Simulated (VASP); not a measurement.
# Al16HRu16 (a cell with a defect) in VASP: a series of runs

Runs on Al16HRu16 (a cell with a defect). Level: PBE. Tasks: single point.

Program: VASP 6.6.1. These are calculated values, not measurements. Logs are shortened: lines on timing, memory, paths and dates and some standing lists are left out, and cuts for length are marked.

### 1 The cell of the first run

The cell holds a defect, 33 atoms: a = 8.495 Å, b = 8.495 Å, c = 8.495 Å, α = 60.00°, β = 60.00°, γ = 60.00°.

### 2 Single point, PBE

Input file INCAR:

```
SYSTEM = Al16HRu16
ALGO = Normal
EDIFF = 1E-7
ENCUT = 520
GGA = PE
ISIF = 2
ISMEAR = 1
LASPH = .TRUE.
LCHARG = .FALSE.
LREAL = Auto
LUSENCCL = .FALSE.
LWAVE = .FALSE.
NBANDS = 158
NELM = 80
PREC = Accurate
SIGMA = 0.1
```

Input file KPOINTS:

```
k-points
0
G
  2 2 2
  0 0 0
```

Input file POSCAR:

```
Al16HRu16
1.0
    0.0000000000      6.0068828200      6.0068828200
    6.0068828200      0.0000000000      6.0068828200
    6.0068828200      6.0068828200      0.0000000000
Al Ru H
16 16 1
Direct
    0.0010947105     -0.0001120552     -0.0003112986
    0.2535008818      0.2478131858      0.2489214917
    0.0023952326     -0.0032973020      0.5000708320
    0.2503416860      0.2492374153      0.7504011164
    0.0008312660      0.5021362252     -0.0027775647
    0.2504265680      0.7510954041      0.2484879563
    0.0008194295      0.4996134664      0.4999480193
    0.2479728578      0.7495978821      0.7501523170
    0.4990604446     -0.0001977321     -0.0001762133
    0.7480431195      0.2494570799      0.2500144139
    0.5006173840      0.0023740618      0.4974290087
    0.7505974413      0.2495041268      0.7500536325
    0.4995811744      0.4995276088      0.0028157736
    0.7546174250      0.7621226806      0.2375661685
    0.4880165529      0.4955066955      0.5040386842
    0.7506847580      0.7506586697      0.7517179515
    0.1233563429      0.1268315271      0.1256616472
    0.3729655910      0.3750548995      0.3745343627
    0.1258887012      0.1243635203      0.6249364823
    0.3755522478      0.3746001977      0.8751977418
    0.1257961857      0.6244568320      0.1249135560
    0.3772286226      0.8729719403      0.3749580378
    0.1229881721      0.6250338449      0.6245571822
    0.3762317851      0.8740177853      0.8727798568
    0.6252689858      0.1271382134      0.1223434121
    0.8812540205      0.3690330705      0.3710190228
    0.6257820388      0.1243595049      0.6250058045
    0.8755786071      0.3746306655      0.8752472066
    0.6256026536      0.6246758937      0.1265546726
    0.8756140101      0.8747069190      0.3751137226
    0.6218484016      0.6285065824      0.6304759765
    0.8751603416      0.8772139332      0.8724596943
    0.6995825161      0.5506058844      0.4488506643
```

Potentials or basis: VASP PAW PBE potentials, release 64 (Al, Ru_pv, H).

On the command line:

```console
$ cat potpaw_PBE.64/Al/POTCAR potpaw_PBE.64/Ru_pv/POTCAR potpaw_PBE.64/H/POTCAR > POTCAR
$ mpirun -np 1 vasp_std > vasp.out
```

OUTCAR:

```text
SYSTEM = Al16HRu16
   EDIFF = 1E-7
   ENCUT = 520
   GGA = PE
   ISIF = 2
   ISMEAR = 1
   LASPH = .TRUE.
   LREAL = Auto
   NELM = 80
   PREC = Accurate

 ion  position               nearest neighbor table
   1  0.001  1.000  1.000-  28 2.60  19 2.60  24 2.60  17 2.60  30 2.60  21 2.60  25 2.61  32 2.61
                            14 2.91   6 2.99   4 3.00   8 3.00  10 3.00  12 3.00
   2  0.254  0.248  0.249-  25 2.58  26 2.58  18 2.58  20 2.59  17 2.60  22 2.60  19 2.61  21 2.61
                            11 2.98   9 2.99  13 2.99   3 3.02   7 3.02   5 3.03
   3  0.002  0.997  0.500-  23 2.58  26 2.58  32 2.58  30 2.59  17 2.60  22 2.60  19 2.61  27 2.61
                             8 2.98   6 2.99  16 2.99   2 3.02  12 3.02  10 3.03
   4  0.250  0.249  0.750-  28 2.60  19 2.60  24 2.60  17 2.60  20 2.60  27 2.60  23 2.61  18 2.61
                            15 2.91   9 2.99   1 3.00   5 3.00  11 3.00   7 3.00
   5  0.001  0.502  0.997-  23 2.58  26 2.59  20 2.60  28 2.60  21 2.60  32 2.60  29 2.60  17 2.60
                             8 2.97  16 2.98   4 3.00  14 3.01   2 3.03  10 3.04
   6  0.250  0.751  0.248-  30 2.60  21 2.60  22 2.60  29 2.60  24 2.61  17 2.61  18 2.61  23 2.61
                            15 2.96   3 2.99  13 2.99   9 2.99   1 2.99   7 3.01
   7  0.001  0.500  0.500-  18 2.58  23 2.58  21 2.60  30 2.60  19 2.60  28 2.60  31 2.63  26 2.63
                             4 3.00  12 3.01   6 3.01  16 3.02   2 3.02  14 3.06
   8  0.248  0.750  0.750-  32 2.59  31 2.59  21 2.60  19 2.60  20 2.60  23 2.60  22 2.60  24 2.60
                             5 2.97   3 2.98   1 3.00  15 3.01  13 3.03  11 3.04
   9  0.499  1.000  1.000-  20 2.60  27 2.60  29 2.60  22 2.60  24 2.61  17 2.61  25 2.61  32 2.61
[... 32 lines left out ...]
                            20 2.98  28 2.99  32 3.00  18 3.00  22 3.02  30 3.02
  26  0.881  0.369  0.371-  33 1.68   2 2.58   3 2.58  10 2.59   5 2.59  12 2.63   7 2.63  14 2.73
                            15 2.73  17 2.93  19 3.00  21 3.00  27 3.00  29 3.00  31 3.12
  27  0.626  0.124  0.625-  15 2.58  16 2.59  11 2.60   9 2.60  10 2.60  12 2.60   4 2.60   3 2.61
                            32 2.98  30 3.00  24 3.00  26 3.00  20 3.01  18 3.02
  28  0.876  0.375  0.875-   1 2.60   5 2.60   4 2.60  10 2.60   7 2.60  12 2.60  13 2.61  16 2.61
                            25 2.99  23 2.99  17 2.99  31 2.99  19 3.01  29 3.01
  29  0.626  0.625  0.127-  16 2.60  13 2.60   9 2.60   6 2.60  10 2.60   5 2.60  14 2.62  15 2.62
                            22 2.98  26 3.00  28 3.01  32 3.02  18 3.02  24 3.02
  30  0.876  0.875  0.375-  14 2.58   3 2.59  10 2.60   6 2.60  11 2.60   7 2.60   1 2.60  16 2.61
                            23 2.98  27 3.00  17 3.00  31 3.00  21 3.01  25 3.02
  31  0.622  0.629  0.630-  33 1.68  16 2.58  13 2.58  11 2.59   8 2.59   7 2.63  12 2.63  14 2.73
                            15 2.73  24 2.93  28 2.99  30 3.00  22 3.01  20 3.01  26 3.12
  32  0.875  0.877  0.872-  14 2.53  16 2.58  12 2.58   3 2.58   8 2.59   5 2.60   1 2.61   9 2.61
                            27 2.98  19 2.99  25 3.00  23 3.00  29 3.02  21 3.02
  33  0.700  0.551  0.449-  26 1.68  31 1.68  14 1.86  15 1.86

  LATTYP: Found a face centered cubic cell.
 ALAT       =    12.0137656400

  Lattice vectors:

 A1 = (   0.0000000000,   6.0068828200,   6.0068828200)
 A2 = (   6.0068828200,   0.0000000000,   6.0068828200)
 A3 = (   6.0068828200,   6.0068828200,   0.0000000000)

Analysis of symmetry for initial positions (statically):
=====================================================================
 Subroutine PRICEL returns:
 Original cell was already a primitive cell.

 Routine SETGRP: Setting up the symmetry group for a
 face centered cubic supercell.

 Subroutine GETGRP returns: Found  1 space group operations
 (whereof  1 operations were pure point group operations)
 out of a pool of 48 trial point group operations.

The static configuration has the point symmetry C_1 .

Analysis of symmetry for dynamics (positions and initial velocities):
=====================================================================
 Subroutine PRICEL returns:
 Original cell was already a primitive cell.

 Routine SETGRP: Setting up the symmetry group for a
 face centered cubic supercell.

 Subroutine GETGRP returns: Found  1 space group operations
 (whereof  1 operations were pure point group operations)
 out of a pool of 48 trial point group operations.

The dynamic configuration has the point symmetry C_1 .

 Subroutine INISYM returns: Found  1 space group operations
 (whereof  1 operations are pure point group operations),
 and found     1 'primitive' translations

----------------------------------------------------------------------------------------

                                     Primitive cell
[... 94 lines left out ...]
     0.041618924 -0.041618924  0.041618924     0.000000000  0.500000000  0.000000000
     0.041618924  0.041618924 -0.041618924     0.000000000  0.000000000  0.500000000

  Length of vectors
     0.072086091  0.072086091  0.072086091

  Shift w.r.t. Gamma in fractional coordinates (k-lattice)
     0.000000000  0.000000000  0.000000000

 Subroutine IBZKPT returns following result:
 ===========================================

 Found      8 irreducible k-points:

 Following reciprocal coordinates:
            Coordinates               Weight
  0.000000  0.000000  0.000000      1.000000
  0.500000  0.000000  0.000000      1.000000
  0.000000  0.500000  0.000000      1.000000
  0.000000  0.000000  0.500000      1.000000
  0.500000  0.500000  0.500000      1.000000
  0.500000  0.500000  0.000000      1.000000
  0.000000  0.500000  0.500000      1.000000
  0.500000  0.000000  0.500000      1.000000
   k-points           NKPTS =      8   k-points in BZ     NKDIM =      8   number of bands    NBANDS=    158
   number of dos      NEDOS =    301   number of ions     NIONS =     33
   total plane-waves  NPLWV = 262144
   dimension x,y,z NGX =    64 NGY =   64 NGZ =   64
   dimension x,y,z NGXF=   128 NGYF=  128 NGZF=  128
   ions per type =              16  16   1
   NGX,Y,Z   is equivalent  to a cutoff of  12.52, 12.52, 12.52 a.u.
   NGXF,Y,Z  is equivalent  to a cutoff of  25.05, 25.05, 25.05 a.u.
 SYSTEM =  Al16HRu16
   PREC   = accura    normal or accurate (medium, high low for compatibility)
   ISTART =      0    job   : 0-new  1-cont  2-samecut
   ICHARG =      2    charge: 1-file 2-atom 10-const
   ISPIN  =      1    spin polarized calculation?
   LNONCOLLINEAR =      F non collinear calculations
   LSORBIT =      F    spin-orbit coupling
   LASPH  =      T    aspherical Exc in radial PAW
   ENCUT  =  520.0 eV  38.22 Ry    6.18 a.u.  15.80 15.80 15.80*2*pi/ulx,y,z
   NELM   =     80;   NELMIN=  2; NELMDL= -5     # of ELM steps
   EDIFF  = 0.1E-06   stopping-criterion for ELM
   LREAL  =      T    real-space projection
   EDIFFG = 0.1E-05   stopping-criterion for IOM
   NSW    =      0    number of steps for IOM
   IBRION =     -1    ionic relax: 0-MD 1-quasi-New 2-CG
   NFREE  =      0    steps in history (QN), initial steepest desc. (CG)
   ISIF   =      2    stress and relaxation
   ISYM   =      2    0-nonsym 1-usesym 2-fastsym
   POTIM  = 0.5000    time-step for ionic-motion
   TEBEG  =    0.0;   TEEND  =   0.0 temperature during run
   PSTRESS=    0.0 pullay stress
   NELECT =     273.0000    total number of electrons
   NUPDOWN=      -1.0000    fix difference up-down
   EMIN   =  10.00;   EMAX   =-10.00  energy-range for DOS
   EFERMI =   0.00;   METHOD = LEGACY
   ISMEAR =     1;   SIGMA  =   0.10  broadening in eV -4-tet -1-fermi 0-gaus
   EFERMI_NEDOS =   21; number of points for ismear=-14 and -15
   IALGO  =     38    algorithm
   IMIX   =      4    mixing-type and parameters
     AMIX     =   0.40;   BMIX     =  1.00
     AMIX_MAG =   1.60;   BMIX_MAG =  1.00
  volume/ion in A,a.u.               =      13.14        88.65
  Fermi-wavevector in a.u.,A,eV,Ry     =   1.403255  2.651767 26.791561  1.969124
  Thomas-Fermi vector in A             =   2.525935
   LORBIT       =      0    0 simple, 1 ext, 2 COOP (PROOUT), +10 PAW based schemes
   GGA     = PE    functional components
   LHFCALC =     F    Hartree Fock is set to
   AEXX    =    0.0000 exact exchange contribution
   IVDW    =     0    specifies the selected vdW correction
   LEPSILON=     F    determine dielectric tensor
   LRPA    =     F    only Hartree local field effects (RPA)
 non-spin polarized calculation
 Methfessel and Paxton  Order N= 1 SIGMA  =   0.10
  energy-cutoff  :      520.00
  volume of cell :      433.49
 maximum number of plane-waves:     11708
 NGX is ok and might be reduce to    64

 number of electron     273.0000049 magnetization

 Free energy of the ion-electron system (eV)
  ---------------------------------------------------
  ext. energy  EPLUGINS =         0.00000000
  ---------------------------------------------------
  free energy    TOTEN  =      -231.78279184 eV

  energy without entropy =     -231.76400979  energy(sigma->0) =     -231.77653116

 E-fermi :  10.6733     XC(G=0): -12.5231

 val. band max:       10.4183482011   @ k =   0.0000   0.0000   0.5000
 cond. band min:      10.6835664591   @ k =   0.5000   0.5000   0.5000
 fundamental gap:      0.2652182580
 Fermi energy:        10.6732899699

 k-point     1 :       0.0000    0.0000    0.0000
  band No.  band energies     occupation
      1     -31.5868      2.00000
      2     -31.5005      2.00000
      3     -31.3774      2.00000
      4     -31.3574      2.00000
      5     -31.3536      2.00000
      6     -31.3394      2.00000
[... 1197 lines left out ...]
    147      12.6291     -0.00000
    148      12.6964      0.00000
 [bands above 148 left out]

------------------------ aborting loop because EDIFF is reached ----------------------------------------

  FORCE on cell =-STRESS in cart. coord.  units (eV):
  Direction    XX          YY          ZZ          XY          YZ          ZX
  --------------------------------------------------------------------------------------
  -------------------------------------------------------------------------------------
  Total        3.5329407      2.2176838      3.8689292     -0.0034959      0.0044488      0.0058208
  in kB       13.0577833      8.1965810     14.2996000     -0.0129210      0.0164429      0.0215136
  external PRESSURE =      11.8513214 kB  Pullay stress =       0.0000000 kB

 VOLUME and BASIS-vectors are now :
 -----------------------------------------------------------------------------
  energy-cutoff  :      520.00
  volume of cell :      433.49
      direct lattice vectors                 reciprocal lattice vectors
     0.000000000  6.006882820  6.006882820    -0.083237848  0.083237848  0.083237848
     6.006882820  0.000000000  6.006882820     0.083237848 -0.083237848  0.083237848
     6.006882820  6.006882820  0.000000000     0.083237848  0.083237848 -0.083237848

 POSITION                                       TOTAL-FORCE (eV/Angst)
 -----------------------------------------------------------------------------------
     12.01122      6.01159      6.01279        -0.000623      0.002207      0.000929
      2.98383      3.01799      3.01133         0.005287     -0.001494      0.002252
      8.99094      3.01825      6.00146         0.008230     -0.003417      0.000171
      6.00471      6.01134      3.00091        -0.002852      0.004591     -0.006722
      9.00647      5.99519      3.02127         0.001952      0.001551     -0.002375
      6.00438      2.99692      6.01603        -0.000592     -0.003361      0.003144
[... 25 lines left out ...]
     10.51008     10.49775     10.52631        -0.006788     -0.003886      0.001281
      6.00362      6.89850      7.50974         0.005466     -0.004960     -0.002399
 -----------------------------------------------------------------------------------
    total drift:                                0.004344     -0.008106     -0.001369

  FREE ENERGIE OF THE ION-ELECTRON SYSTEM (eV)
  ---------------------------------------------------
  free  energy   TOTEN  =      -231.7827918404 eV

  energy  without entropy=     -231.7640097856  energy(sigma->0) =     -231.77653116
```

It took 4.8 min on 1 × NVIDIA H100 80GB with 1 thread of AMD EPYC 7R13 (Zen 3), shared host; peak memory 1.7 GiB.

What came out:

| Quantity | Value |
| --- | --- |
| Free energy | -231.7828 eV |
| Pressure | 1.2 GPa |
| Largest force | 0.013 eV/Å |
| Band gap on the k mesh | zero (an odd number of electrons rules out a gap without spin polarisation) |

Forces on the atoms (eV/Å):
```
Al  -0.001  0.002  0.001
Al   0.005 -0.001  0.002
Al   0.008 -0.003  0.000
Al  -0.003  0.005 -0.007
Al   0.002  0.002 -0.002
Al  -0.001 -0.003  0.003
Al   0.000  0.005  0.006
Al   0.002  0.000 -0.001
Al  -0.001 -0.002 -0.001
Al  -0.001  0.000  0.001
Al  -0.001  0.003 -0.004
Al  -0.001  0.011 -0.007
Al  -0.002 -0.002  0.003
Al  -0.004 -0.008  0.004
Al   0.002 -0.003  0.005
Al  -0.001  0.000  0.000
Ru   0.002  0.000  0.001
Ru  -0.005  0.001  0.003
Ru  -0.004 -0.005 -0.002
Ru   0.005  0.002  0.008
Ru  -0.005  0.005 -0.003
Ru   0.007  0.003  0.000
Ru   0.001  0.001  0.004
Ru  -0.011  0.001  0.000
Ru   0.006 -0.005  0.002
Ru   0.001  0.005 -0.004
Ru  -0.003  0.000  0.007
Ru   0.004 -0.006 -0.001
Ru  -0.007  0.001 -0.004
Ru   0.004  0.004 -0.006
Ru   0.000 -0.001 -0.007
Ru  -0.007 -0.004  0.001
H    0.005 -0.005 -0.002
```

Levels at points of the mesh, in eV from the Fermi level:
| k point | band 132 | band 133 | band 134 | band 135 | band 136 | band 137 | band 138 | band 139 | band 140 | band 141 |
| --- | --- | --- | --- | --- | --- | --- | --- | --- | --- | --- |
| (0.00, 0.00, 0.00) | -1.21 | -1.20 | -1.18 | -1.18 | 0.10 | 0.12 | 0.12 | 0.35 | 0.36 | 0.38 |
| (0.50, 0.00, 0.00) | -0.46 | -0.32 | -0.29 | -0.29 | -0.28 | -0.26 | -0.26 | 0.01 | 0.03 | 0.06 |
| (0.00, 0.50, 0.00) | -0.46 | -0.32 | -0.29 | -0.29 | -0.28 | -0.26 | -0.25 | 0.01 | 0.03 | 0.06 |
| (0.00, 0.00, 0.50) | -0.46 | -0.32 | -0.29 | -0.29 | -0.28 | -0.26 | -0.25 | 0.01 | 0.03 | 0.06 |
| (0.50, 0.50, 0.50) | -0.46 | -0.32 | -0.29 | -0.29 | -0.28 | -0.26 | -0.26 | 0.01 | 0.03 | 0.06 |
| (0.50, 0.50, 0.00) | -0.50 | -0.49 | -0.49 | 0.19 | 0.25 | 0.61 | 0.62 | 0.64 | 0.70 | 1.40 |
| (0.00, 0.50, 0.50) | -0.52 | -0.51 | -0.51 | 0.24 | 0.24 | 0.29 | 0.56 | 0.62 | 0.65 | 1.49 |
| (0.50, 0.00, 0.50) | -0.51 | -0.50 | -0.50 | 0.23 | 0.26 | 0.60 | 0.60 | 0.62 | 0.65 | 1.38 |

Caveat: the k points lie up to 0.45 Å⁻¹ apart, too coarse for converged energies and pressures of a metal.

[end of part 1 of 2]

The gap in the log of VASP goes by the Fermi energy; the results here count the filled bands.